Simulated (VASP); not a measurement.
# Ga4BAs3 (F-43m) in VASP: notebook

Runs on Ga4BAs3. Level: PBE. Tasks: single point.

Program: VASP 6.6.1. These are calculated values, not measurements. Logs are shortened: lines on timing, memory, paths and dates and some standing lists are left out, and cuts for length are marked.

### 1 The cell of the first run

The structure is cubic, space group F-43m (No. 216). The conventional cell has a = 9.749 Å, b = 9.749 Å, c = 9.749 Å, α = 90.00°, β = 90.00°, γ = 90.00°. Ga (site symmetry 3m) has 1 B at 1.93 Å and 1 As at 2.29 Å within 2.6 Å. Within 2.6 Å of B (site symmetry -43m) lie 4 Ga at 1.93 Å. As (site symmetry -43m) has 4 Ga at 2.29 Å within 3.0 Å. As (site symmetry -43m) has 12 Ga at 4.01 Å and 4 B at 4.22 Å and 10 As at 4.22 to 4.87 Å within 5.3 Å. As (site symmetry -43m) has 12 Ga at 4.08 Å and 8 As at 4.22 Å and 6 B at 4.87 Å within 5.3 Å.

The cell was generated, and may not be a known phase.

### 2 Single point, PBE

Input file INCAR:

```
SYSTEM = Ga4BAs3
ALGO = Normal
EDIFF = 1E-6
ENCUT = 500
GGA = PE
GGA_COMPAT = .False.
ISIF = 2
ISMEAR = 0
LASPH = .True.
LCHARG = .True.
LELF = .True.
LREAL = .False.
LVHAR = .True.
LWAVE = .False.
NBANDS = 45
NELM = 120
PREC = Accurate
SIGMA = 0.2
```

Input file KPOINTS:

```
k-points
0
Gamma
  3 3 3
  0 0 0
```

Input file POSCAR:

```
Ga4BAs3
1.0
    0.0000000000      4.8744078831      4.8744078831
    4.8744078831      0.0000000000      4.8744078831
    4.8744078831      4.8744078831      0.0000000000
Ga B As
4 1 3
Direct
    0.3644389481      0.3644389481      0.3644389481
    0.3644389481      0.3644389481      0.9066831558
    0.3644389481      0.9066831558      0.3644389481
    0.9066831558      0.3644389481      0.3644389481
    0.2500000000      0.2500000000      0.2500000000
    0.5000000000      0.5000000000      0.5000000000
    0.0000000000      0.0000000000      0.0000000000
    0.7500000000      0.7500000000      0.7500000000
```

Potentials or basis: VASP PAW PBE potentials, release 64 (Ga_d, B, As).

The run is started by

```
> cat potpaw_PBE.64/Ga_d/POTCAR potpaw_PBE.64/B/POTCAR potpaw_PBE.64/As/POTCAR > POTCAR
> mpirun -np 1 vasp_std > vasp.out
```

OUTCAR:

```text
SYSTEM = Ga4BAs3
   EDIFF = 1E-6
   ENCUT = 500
   GGA = PE
   ISIF = 2
   ISMEAR = 0
   LASPH = .True.
   LREAL = .False.
   NELM = 120
   PREC = Accurate

 ion  position               nearest neighbor table
   1  0.364  0.364  0.364-   5 1.93   6 2.29
   2  0.364  0.364  0.907-   5 1.93   6 2.29
   3  0.364  0.907  0.364-   5 1.93   6 2.29
   4  0.907  0.364  0.364-   5 1.93   6 2.29
   5  0.250  0.250  0.250-   2 1.93   3 1.93   4 1.93   1 1.93
   6  0.500  0.500  0.500-   1 2.29   2 2.29   3 2.29   4 2.29
   7  0.000  0.000  0.000-
   8  0.750  0.750  0.750-

  LATTYP: Found a face centered cubic cell.
 ALAT       =     9.7488157662

  Lattice vectors:

 A1 = (   0.0000000000,   4.8744078831,   4.8744078831)
 A2 = (   4.8744078831,   0.0000000000,   4.8744078831)
 A3 = (   4.8744078831,   4.8744078831,   0.0000000000)

Analysis of symmetry for initial positions (statically):
=====================================================================
 Subroutine PRICEL returns:
 Original cell was already a primitive cell.

 Routine SETGRP: Setting up the symmetry group for a
 face centered cubic supercell.

 Subroutine GETGRP returns: Found 24 space group operations
 (whereof 24 operations were pure point group operations)
 out of a pool of 48 trial point group operations.

The static configuration has the point symmetry T_d .

Analysis of symmetry for dynamics (positions and initial velocities):
=====================================================================
 Subroutine PRICEL returns:
 Original cell was already a primitive cell.

 Routine SETGRP: Setting up the symmetry group for a
 face centered cubic supercell.

 Subroutine GETGRP returns: Found 24 space group operations
 (whereof 24 operations were pure point group operations)
 out of a pool of 48 trial point group operations.

The dynamic configuration has the point symmetry T_d .

 Subroutine INISYM returns: Found 24 space group operations
 (whereof 24 operations are pure point group operations),
 and found     1 'primitive' translations

----------------------------------------------------------------------------------------

                                     Primitive cell

  volume of cell :     231.6304

  direct lattice vectors                    reciprocal lattice vectors
     0.000000000  4.874407883  4.874407883    -0.102576562  0.102576562  0.102576562
     4.874407883  0.000000000  4.874407883     0.102576562 -0.102576562  0.102576562
     4.874407883  4.874407883  0.000000000     0.102576562  0.102576562 -0.102576562

  length of vectors
     6.893453737  6.893453737  6.893453737     0.177667816  0.177667816  0.177667816

  position of ions in fractional coordinates (direct lattice)
     0.364438948  0.364438948  0.364438948
     0.364438948  0.364438948  0.906683156
     0.364438948  0.906683156  0.364438948
     0.906683156  0.364438948  0.364438948
     0.250000000  0.250000000  0.250000000
     0.500000000  0.500000000  0.500000000
     0.000000000  0.000000000  0.000000000
     0.750000000  0.750000000  0.750000000

  ion indices of the primitive-cell ions
   primitive index   ion index
                 1           1
                 2           2
                 3           3
                 4           4
                 5           5
                 6           6
                 7           7
                 8           8

----------------------------------------------------------------------------------------

 KPOINTS: k-points

Automatic generation of k-mesh.
 Grid dimensions read from file:
 generate k-points for:    3    3    3

 Generating k-lattice:

  Cartesian coordinates                     Fractional coordinates (reciprocal lattice)
    -0.034192187  0.034192187  0.034192187     0.333333333  0.000000000  0.000000000
     0.034192187 -0.034192187  0.034192187     0.000000000  0.333333333  0.000000000
     0.034192187  0.034192187 -0.034192187     0.000000000  0.000000000  0.333333333

  Length of vectors
     0.059222605  0.059222605  0.059222605

  Shift w.r.t. Gamma in fractional coordinates (k-lattice)
     0.000000000  0.000000000  0.000000000

 Subroutine IBZKPT returns following result:
 ===========================================

 Found      4 irreducible k-points:

 Following reciprocal coordinates:
            Coordinates               Weight
  0.000000  0.000000  0.000000      1.000000
  0.333333  0.000000  0.000000      8.000000
  0.333333  0.333333  0.000000      6.000000
 -0.333333  0.333333  0.000000     12.000000
   k-points           NKPTS =      4   k-points in BZ     NKDIM =      4   number of bands    NBANDS=     45
   number of dos      NEDOS =    301   number of ions     NIONS =      8
   total plane-waves  NPLWV = 125000
   dimension x,y,z NGX =    50 NGY =   50 NGZ =   50
   dimension x,y,z NGXF=   100 NGYF=  100 NGZF=  100
   ions per type =               4   1   3
   NGX,Y,Z   is equivalent  to a cutoff of  12.06, 12.06, 12.06 a.u.
   NGXF,Y,Z  is equivalent  to a cutoff of  24.12, 24.12, 24.12 a.u.
 SYSTEM =  Ga4BAs3
   PREC   = accura    normal or accurate (medium, high low for compatibility)
   ISTART =      0    job   : 0-new  1-cont  2-samecut
   ICHARG =      2    charge: 1-file 2-atom 10-const
   ISPIN  =      1    spin polarized calculation?
   LNONCOLLINEAR =      F non collinear calculations
   LSORBIT =      F    spin-orbit coupling
   LASPH  =      T    aspherical Exc in radial PAW
   ENCUT  =  500.0 eV  36.75 Ry    6.06 a.u.  12.57 12.57 12.57*2*pi/ulx,y,z
   NELM   =    120;   NELMIN=  2; NELMDL= -5     # of ELM steps
   EDIFF  = 0.1E-05   stopping-criterion for ELM
   LREAL  =      F    real-space projection
   EDIFFG = 0.1E-04   stopping-criterion for IOM
   NSW    =      0    number of steps for IOM
   IBRION =     -1    ionic relax: 0-MD 1-quasi-New 2-CG
   NFREE  =      0    steps in history (QN), initial steepest desc. (CG)
   ISIF   =      2    stress and relaxation
   ISYM   =      2    0-nonsym 1-usesym 2-fastsym
   POTIM  = 0.5000    time-step for ionic-motion
   TEBEG  =    0.0;   TEEND  =   0.0 temperature during run
   PSTRESS=    0.0 pullay stress
   NELECT =      70.0000    total number of electrons
   NUPDOWN=      -1.0000    fix difference up-down
   EMIN   =  10.00;   EMAX   =-10.00  energy-range for DOS
   EFERMI =   0.00;   METHOD = LEGACY
   ISMEAR =     0;   SIGMA  =   0.20  broadening in eV -4-tet -1-fermi 0-gaus
   EFERMI_NEDOS =   21; number of points for ismear=-14 and -15
   IALGO  =     38    algorithm
   IMIX   =      4    mixing-type and parameters
     AMIX     =   0.40;   BMIX     =  1.00
     AMIX_MAG =   1.60;   BMIX_MAG =  1.00
  volume/ion in A,a.u.               =      28.95       195.39
  Fermi-wavevector in a.u.,A,eV,Ry     =   1.098607  2.076066 16.421376  1.206937
  Thomas-Fermi vector in A             =   2.234987
   LORBIT       =      0    0 simple, 1 ext, 2 COOP (PROOUT), +10 PAW based schemes
   GGA     = PE    functional components
   LHFCALC =     F    Hartree Fock is set to
   AEXX    =    0.0000 exact exchange contribution
   IVDW    =     0    specifies the selected vdW correction
   LEPSILON=     F    determine dielectric tensor
   LRPA    =     F    only Hartree local field effects (RPA)
 non-spin polarized calculation
 Gauss-broadening in eV      SIGMA  =   0.20
  energy-cutoff  :      500.00
  volume of cell :      231.63
 maximum number of plane-waves:      5961
 NGX is ok and might be reduce to    50

 number of electron      69.9999975 magnetization

 Free energy of the ion-electron system (eV)
  ---------------------------------------------------
  ext. energy  EPLUGINS =         0.00000000
  ---------------------------------------------------
  free energy    TOTEN  =       -23.98309058 eV

  energy without entropy =      -23.82260639  energy(sigma->0) =      -23.90284849

 E-fermi :   2.0413     XC(G=0):  -8.4258

 val. band max:        1.8079812572   @ k =   0.0000   0.0000   0.0000
 cond. band min:       2.0441902729   @ k =   0.0000   0.0000   0.0000
 fundamental gap:      0.2362090157
 Fermi energy:         2.0412785384

 k-point     1 :       0.0000    0.0000    0.0000
  band No.  band energies     occupation
      1     -14.5460      2.00000
      2     -14.1067      2.00000
      3     -14.1067      2.00000
      4     -14.1067      2.00000
      5     -13.9805      2.00000
      6     -13.9805      2.00000
[... 37 lines left out ...]
     44       5.5656      0.00000
     45       5.5656      0.00000

 k-point     2 :       0.3333    0.0000    0.0000
  band No.  band energies     occupation
      1     -14.4714      2.00000
      2     -14.1558      2.00000
      3     -14.0951      2.00000
      4     -14.0951      2.00000
      5     -13.9748      2.00000
      6     -13.9748      2.00000
[... 37 lines left out ...]
     44       5.0305      0.00000
     45       5.8494      0.00000

 k-point     3 :       0.3333    0.3333    0.0000
  band No.  band energies     occupation
      1     -14.4353      2.00000
      2     -14.1964      2.00000
      3     -14.0843      2.00000
      4     -14.0843      2.00000
      5     -13.9784      2.00000
      6     -13.9681      2.00000
[... 37 lines left out ...]
     44       5.0198      0.00000
     45       5.5165      0.00000

 k-point     4 :      -0.3333    0.3333    0.0000
  band No.  band energies     occupation
      1     -14.3843      2.00000
      2     -14.2425      2.00000
      3     -14.0828      2.00000
      4     -14.0776      2.00000
      5     -13.9761      2.00000
      6     -13.9696      2.00000
[... 37 lines left out ...]
     44       5.3441      0.00000
     45       5.6593      0.00000

------------------------ aborting loop because EDIFF is reached ----------------------------------------

  FORCE on cell =-STRESS in cart. coord.  units (eV):
  Direction    XX          YY          ZZ          XY          YZ          ZX
  --------------------------------------------------------------------------------------
  -------------------------------------------------------------------------------------
  Total        0.5685205      0.5685205      0.5685205      0.0000000      0.0000000     -0.0000000
  in kB        3.9324309      3.9324309      3.9324309      0.0000000      0.0000000     -0.0000000
  external PRESSURE =       3.9324309 kB  Pullay stress =       0.0000000 kB

 VOLUME and BASIS-vectors are now :
 -----------------------------------------------------------------------------
  energy-cutoff  :      500.00
  volume of cell :      231.63
      direct lattice vectors                 reciprocal lattice vectors
     0.000000000  4.874407883  4.874407883    -0.102576562  0.102576562  0.102576562
     4.874407883  0.000000000  4.874407883     0.102576562 -0.102576562  0.102576562
     4.874407883  4.874407883  0.000000000     0.102576562  0.102576562 -0.102576562

 POSITION                                       TOTAL-FORCE (eV/Angst)
 -----------------------------------------------------------------------------------
      3.55285      3.55285      3.55285        -0.028432     -0.028432     -0.028432
      6.19597      6.19597      3.55285         0.028432      0.028432     -0.028432
      6.19597      3.55285      6.19597         0.028432     -0.028432      0.028432
      3.55285      6.19597      6.19597        -0.028432      0.028432      0.028432
      2.43720      2.43720      2.43720         0.000000      0.000000      0.000000
      4.87441      4.87441      4.87441         0.000000      0.000000      0.000000
      0.00000      0.00000      0.00000         0.000000      0.000000      0.000000
      7.31161      7.31161      7.31161         0.000000      0.000000      0.000000
 -----------------------------------------------------------------------------------
    total drift:                               -0.000002     -0.000002     -0.000002

  FREE ENERGIE OF THE ION-ELECTRON SYSTEM (eV)
  ---------------------------------------------------
  free  energy   TOTEN  =       -23.9830905806 eV

  energy  without entropy=      -23.8226063935  energy(sigma->0) =      -23.90284849
```

Wall time 3.2 min (1 thread of Intel Xeon (Emerald Rapids), shared host); peak memory 0.35 GiB.

Results:

| Property | Result |
| --- | --- |
| Free energy | -23.9831 eV |
| Pressure | 0.4 GPa |
| Largest force | 0.049 eV/Å |
| Band gap on the k mesh | zero (bands 35 and 36 overlap by 0.26 eV) |

Forces in eV/Å, atoms in the order of the input:
```
Ga  -0.028 -0.028 -0.028
Ga   0.028  0.028 -0.028
Ga   0.028 -0.028  0.028
Ga  -0.028  0.028  0.028
B    0.000  0.000  0.000
As   0.000  0.000  0.000
As   0.000  0.000  0.000
As   0.000  0.000  0.000
```

Levels at points of the mesh, in eV from the Fermi level:
```tsv
k point	band 31	band 32	band 33	band 34	band 35	band 36	band 37	band 38
(0.00, 0.00, 0.00)	-0.95	-0.95	-0.95	-0.24	-0.24	-0.24	-0.23	-0.23
```

Caveat: the k points lie up to 0.37 Å⁻¹ apart; semilocal functionals underestimate gaps, and a narrow one can read as zero.

### 3 Single point, PBE

This run uses another cell than the first one, of 45.41 Å³/atom.

Input file INCAR:

```
  PREC = Accurate
  ENCUT = 500
  EDIFF = 1E-6
  ISMEAR = 0
  SIGMA = 0.2
  LREAL = False
  LASPH = True
  NELM = 120
  ALGO = Normal
  ISIF = 2
  LWAVE = False
  LCHARG = False
  GGA = PE
  NBANDS = 45
  GGA_COMPAT = False
```

Input file KPOINTS:

```
regular mesh
0
Gamma
  3 3 3
```

Input file POSCAR:

```
Ga4BAs3
1.0
    0.0000000000      5.6634882120      5.6634882120
    5.6634882120      0.0000000000      5.6634882120
    5.6634882120      5.6634882120      0.0000000000
Ga B As
4 1 3
Direct
    0.3751592395      0.3751592395      0.3751592395
    0.3751592395      0.3751592395      0.8745222814
    0.3751592395      0.8745222814      0.3751592395
    0.8745222814      0.3751592395      0.3751592395
    0.0000000000      0.0000000000      0.0000000000
    0.5000000000      0.5000000000      0.5000000000
    0.2500000000      0.2500000000      0.2500000000
    0.7500000000      0.7500000000      0.7500000000
```

Potentials or basis: VASP PAW PBE potentials, release 64 (Ga_d, B, As).

The run is started by

```
> cat potpaw_PBE.64/Ga_d/POTCAR potpaw_PBE.64/B/POTCAR potpaw_PBE.64/As/POTCAR > POTCAR
> mpirun -np 1 vasp_std > vasp.out
```

OUTCAR:

```text
PREC = Accurate
   ENCUT = 500
   EDIFF = 1E-6
   ISMEAR = 0
   LREAL = False
   LASPH = True
   NELM = 120
   ISIF = 2
   GGA = PE

 ion  position               nearest neighbor table
   1  0.375  0.375  0.375-   6 2.45   7 2.46
   2  0.375  0.375  0.875-   6 2.45   7 2.46
   3  0.375  0.875  0.375-   6 2.45   7 2.46
   4  0.875  0.375  0.375-   6 2.45   7 2.46
   5  0.000  0.000  0.000-
[... 383 lines left out ...]
  -------------------------------------------------------------------------------------
  Total        0.7646218      0.7646218      0.7646218     -0.0000000      0.0000000      0.0000000
  in kB        3.3719044      3.3719044      3.3719044     -0.0000000      0.0000000      0.0000000
  external PRESSURE =       3.3719044 kB  Pullay stress =       0.0000000 kB

 VOLUME and BASIS-vectors are now :
 -----------------------------------------------------------------------------
  energy-cutoff  :      500.00
  volume of cell :      363.31
      direct lattice vectors                 reciprocal lattice vectors
     0.000000000  5.663488212  5.663488212    -0.088284813  0.088284813  0.088284813
     5.663488212  0.000000000  5.663488212     0.088284813 -0.088284813  0.088284813
     5.663488212  5.663488212  0.000000000     0.088284813  0.088284813 -0.088284813

 POSITION                                       TOTAL-FORCE (eV/Angst)
 -----------------------------------------------------------------------------------
      4.24942      4.24942      4.24942         0.001156      0.001156      0.001156
      7.07756      7.07756      4.24942        -0.001156     -0.001156      0.001156
      7.07756      4.24942      7.07756        -0.001156      0.001156     -0.001156
      4.24942      7.07756      7.07756         0.001156     -0.001156     -0.001156
      0.00000      0.00000      0.00000         0.000000      0.000000      0.000000
      5.66349      5.66349      5.66349         0.000000      0.000000      0.000000
      2.83174      2.83174      2.83174         0.000000      0.000000      0.000000
      8.49523      8.49523      8.49523         0.000000      0.000000      0.000000
 -----------------------------------------------------------------------------------
    total drift:                                0.000000      0.000000      0.000000

  FREE ENERGIE OF THE ION-ELECTRON SYSTEM (eV)
  ---------------------------------------------------
  free  energy   TOTEN  =       -18.8738838788 eV

  energy  without entropy=      -18.6561472868  energy(sigma->0) =      -18.76501558
```

OSZICAR:

```text
N       E                     dE             d eps       ncg     rms          rms(c)
DAV:   1     0.481212557788E+03    0.48121E+03   -0.30214E+04   360   0.163E+03
DAV:   2     0.530909874936E+02   -0.42812E+03   -0.41633E+03   397   0.405E+02
DAV:   3    -0.142727303710E+02   -0.67364E+02   -0.65145E+02   416   0.138E+02
DAV:   4    -0.201070194095E+02   -0.58343E+01   -0.56542E+01   435   0.361E+01
DAV:   5    -0.204326005157E+02   -0.32558E+00   -0.31994E+00   464   0.708E+00    0.715E+00
DAV:   6    -0.228733889072E+02   -0.24408E+01   -0.45059E+01   412   0.944E+00    0.119E+01
DAV:   7    -0.193573196053E+02    0.35161E+01   -0.30238E+01   451   0.410E+00    0.372E+00
DAV:   8    -0.190024262420E+02    0.35489E+00   -0.21842E+00   412   0.206E+00    0.267E+00
DAV:   9    -0.188850108706E+02    0.11742E+00   -0.83502E-01   496   0.140E+00    0.104E+00
DAV:  10    -0.188959721438E+02   -0.10961E-01   -0.41339E-01   391   0.134E+00    0.773E-01
DAV:  11    -0.188776320402E+02    0.18340E-01   -0.72868E-02   409   0.590E-01    0.409E-01
DAV:  12    -0.188747084538E+02    0.29236E-02   -0.63577E-02   399   0.260E-01    0.254E-01
DAV:  13    -0.188738385015E+02    0.86995E-03   -0.91163E-03   385   0.171E-01    0.238E-02
DAV:  14    -0.188739018496E+02   -0.63348E-04   -0.39231E-04   454   0.416E-02    0.390E-02
DAV:  15    -0.188738849835E+02    0.16866E-04   -0.20067E-04   340   0.210E-02    0.121E-02
DAV:  16    -0.188738838858E+02    0.10977E-05   -0.16589E-05   369   0.143E-02    0.484E-03
DAV:  17    -0.188738842502E+02   -0.36441E-06   -0.11617E-05   371   0.544E-03    0.492E-03
DAV:  18    -0.188738838788E+02    0.37137E-06   -0.29006E-06   205   0.245E-03
   1 F= -.18873884E+02 E0= -.18765016E+02  d E =-.217737E+00
```

It took 3.2 min on 1 thread of Intel Xeon (Emerald Rapids), shared host; peak memory 0.52 GiB.

What came out:

* Free energy: -18.8739 eV
* Pressure: 0.3 GPa
* Band gap on the k mesh: zero (bands 35 and 36 overlap by 0.25 eV)

Forces in eV/Å, atoms in the order of the input:
```
Ga   0.001  0.001  0.001
Ga  -0.001 -0.001  0.001
Ga  -0.001  0.001 -0.001
Ga   0.001 -0.001 -0.001
B    0.000  0.000  0.000
As   0.000  0.000  0.000
As   0.000  0.000  0.000
As   0.000  0.000  0.000
```

Caveat: semilocal functionals underestimate gaps, and a narrow one can read as zero.

The gap in the log of VASP goes by the Fermi energy; the results here count the filled bands.